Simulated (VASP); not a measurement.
Write the native input for VASP 6.6.1 that does the following.

```
Task                               : single point
Functional                         : HSE06
Potentials or basis                : VASP PAW PBE potentials, release 64 (F, H, Li_sv)
Cutoff                             : 520 eV
k mesh                             : 1 × 1 × 1
Occupations                        : fermi-dirac, width 0.05 eV
Spin                               : no spin polarisation
Dipole correction                  : no
Grid for exact exchange (PRECFOCK) : Fast
Further INCAR settings             : LREAL = Auto; ALGO = Normal; EDIFF = 1e-06; NBANDS = 186
Share of exact exchange            : 0.25
Screening parameter                : 0.2079 1/Å
```

The system is Li8HF7.

```
F H Li
1.0
     8.01741    0.00000    0.00000
     0.00000    8.01741    0.00000
     0.00000    0.00000    8.01741
F H Li
28 4 32
Direct
  0.25041 0.99995 0.00025
  0.25037 0.99970 0.50047
  0.25037 0.50006 0.00070
  0.25071 0.50036 0.49955
  0.75033 0.00004 0.50012
  0.75032 0.49986 0.00046
  0.75038 0.50018 0.50010
  0.00047 0.25018 0.99969
  0.00043 0.25034 0.50040
  0.00032 0.75035 0.00084
  0.99982 0.75046 0.49966
  0.50029 0.25026 0.99958
  0.50052 0.25026 0.50071
  0.50026 0.74969 0.00045
  0.50096 0.74983 0.50037
  0.00055 0.00002 0.25011
  0.00052 0.99987 0.75020
  0.00017 0.50018 0.25013
  0.50007 0.00018 0.25032
  0.50007 0.00002 0.75018
  0.50056 0.49975 0.25021
  0.50054 0.50031 0.75040
  0.25061 0.24976 0.25024
  0.25045 0.25022 0.75023
  0.25072 0.75011 0.25038
  0.75039 0.24997 0.25027
  0.75053 0.25013 0.75006
  0.74982 0.75012 0.25015
  0.75002 0.99997 0.99996
  0.00037 0.50183 0.74992
  0.25023 0.74953 0.75048
  0.75042 0.75051 0.75144
  0.00088 0.99989 0.00015
  0.00047 0.00020 0.50026
  0.00044 0.50051 0.00073
  0.00072 0.50050 0.49958
  0.49988 0.99930 0.99999
  0.50043 0.99932 0.50104
  0.50034 0.50095 0.99971
  0.50020 0.50092 0.50065
  0.25055 0.25032 0.99979
  0.25079 0.24962 0.50033
  0.25004 0.74970 0.00076
  0.24955 0.75008 0.49972
  0.75036 0.25157 0.99938
  0.75049 0.25047 0.50076
  0.75061 0.74863 0.00096
  0.75130 0.75005 0.49972
  0.25078 0.00000 0.24982
  0.25070 0.00110 0.75076
  0.25080 0.50003 0.25010
  0.25127 0.49936 0.75013
  0.74976 0.00038 0.25103
  0.75019 0.00092 0.74960
  0.75046 0.49956 0.25041
  0.74993 0.49951 0.74972
  0.00015 0.24952 0.25011
  0.00035 0.24918 0.75017
  0.00007 0.75057 0.25014
  0.99964 0.75183 0.75070
  0.50071 0.25018 0.25029
  0.50047 0.25008 0.75024
  0.50070 0.74994 0.25072
  0.50072 0.75007 0.75041
```

These files were run (other wordings do the same):

POSCAR

```
Li8HF7
1.0
    8.0174070000      0.0000000000      0.0000000000
    0.0000000000      8.0174070000      0.0000000000
    0.0000000000      0.0000000000      8.0174070000
F H Li
28 4 32
Direct
    0.2504070000      0.9999510000      0.0002490000
    0.2503670000      0.9996990000      0.5004670000
    0.2503710000      0.5000600000      0.0007020000
    0.2507070000      0.5003590000      0.4995530000
    0.7503260000      0.0000360000      0.5001240000
    0.7503240000      0.4998580000      0.0004640000
    0.7503840000      0.5001810000      0.5000970000
    0.0004730000      0.2501780000      0.9996930000
    0.0004330000      0.2503380000      0.5004020000
    0.0003240000      0.7503550000      0.0008390000
    0.9998210000      0.7504560000      0.4996620000
    0.5002880000      0.2502580000      0.9995840000
    0.5005210000      0.2502560000      0.5007120000
    0.5002630000      0.7496850000      0.0004530000
    0.5009630000      0.7498330000      0.5003690000
    0.0005460000      0.0000200000      0.2501110000
    0.0005150000      0.9998690000      0.7501960000
    0.0001680000      0.5001840000      0.2501260000
    0.5000670000      0.0001780000      0.2503180000
    0.5000660000      0.0000180000      0.7501830000
    0.5005620000      0.4997510000      0.2502120000
    0.5005420000      0.5003080000      0.7504040000
    0.2506050000      0.2497580000      0.2502450000
    0.2504530000      0.2502250000      0.7502300000
    0.2507230000      0.7501100000      0.2503840000
    0.7503920000      0.2499670000      0.2502710000
    0.7505270000      0.2501310000      0.7500620000
    0.7498150000      0.7501230000      0.2501500000
    0.7500240000      0.9999710000      0.9999630000
    0.0003670000      0.5018290000      0.7499230000
    0.2502290000      0.7495290000      0.7504820000
    0.7504150000      0.7505110000      0.7514360000
    0.0008750000      0.9998910000      0.0001510000
    0.0004750000      0.0001960000      0.5002550000
    0.0004420000      0.5005060000      0.0007310000
    0.0007190000      0.5004980000      0.4995760000
    0.4998800000      0.9993030000      0.9999900000
    0.5004330000      0.9993200000      0.5010370000
    0.5003410000      0.5009520000      0.9997080000
    0.5001970000      0.5009230000      0.5006510000
    0.2505510000      0.2503200000      0.9997930000
    0.2507930000      0.2496230000      0.5003330000
    0.2500440000      0.7497050000      0.0007620000
    0.2495540000      0.7500780000      0.4997150000
    0.7503620000      0.2515710000      0.9993820000
    0.7504920000      0.2504680000      0.5007610000
    0.7506140000      0.7486340000      0.0009610000
    0.7513020000      0.7500540000      0.4997150000
    0.2507820000      0.0000020000      0.2498190000
    0.2506960000      0.0011000000      0.7507620000
    0.2507980000      0.5000340000      0.2500980000
    0.2512720000      0.4993590000      0.7501280000
    0.7497600000      0.0003820000      0.2510340000
    0.7501900000      0.0009230000      0.7496050000
    0.7504560000      0.4995610000      0.2504060000
    0.7499340000      0.4995120000      0.7497190000
    0.0001480000      0.2495170000      0.2501150000
    0.0003530000      0.2491850000      0.7501660000
    0.0000690000      0.7505740000      0.2501400000
    0.9996400000      0.7518300000      0.7506980000
    0.5007100000      0.2501820000      0.2502950000
    0.5004690000      0.2500790000      0.7502380000
    0.5007040000      0.7499400000      0.2507200000
    0.5007240000      0.7500680000      0.7504130000
```

INCAR.step1

```
  PREC = Accurate
  ENCUT = 520
  EDIFF = 1E-5
  ISMEAR = -1
  SIGMA = 0.05
  LREAL = Auto
  LASPH = T
  NELM = 80
  ALGO = Normal
  ISIF = 2
  LWAVE = T
  GGA = PE
  NBANDS = 186
```

INCAR.step2

```
  PREC = Accurate
  ENCUT = 520
  EDIFF = 1E-6
  ISMEAR = -1
  SIGMA = 0.05
  LREAL = Auto
  LASPH = T
  NELM = 80
  ALGO = Normal
  ISIF = 2
  LWAVE = F
  LCHARG = T
  GGA = PE
  LHFCALC = T
  HFSCREEN = 0.2079
  PRECFOCK = Fast
  LELF = T
  LVHAR = T
  ISTART = 1
  NBANDS = 186
```

KPOINTS

```
regular mesh
0
Gamma
  1 1 1
```

Potentials or basis: VASP PAW PBE potentials, release 64 (F, H, Li_sv).

The run is started by

```bash
$ cat potpaw_PBE.64/F/POTCAR potpaw_PBE.64/H/POTCAR potpaw_PBE.64/Li_sv/POTCAR > POTCAR
$ cp INCAR.step1 INCAR
$ mpirun -np 1 vasp_gam > vasp.out
$ cp INCAR.step2 INCAR
$ mpirun -np 1 vasp_gam > vasp.out
```

It gave:

The largest force is 0.040 eV/Å and the band gap on the k mesh is 8.48 eV.

Caveat: the k points lie up to 0.78 Å⁻¹ apart; the PAW data sets were made with another functional, which shifts forces and pressure a little.

It took 14 min on 1 thread of Intel Xeon 8481C, with other jobs on the host, peak memory 0.66 GiB.
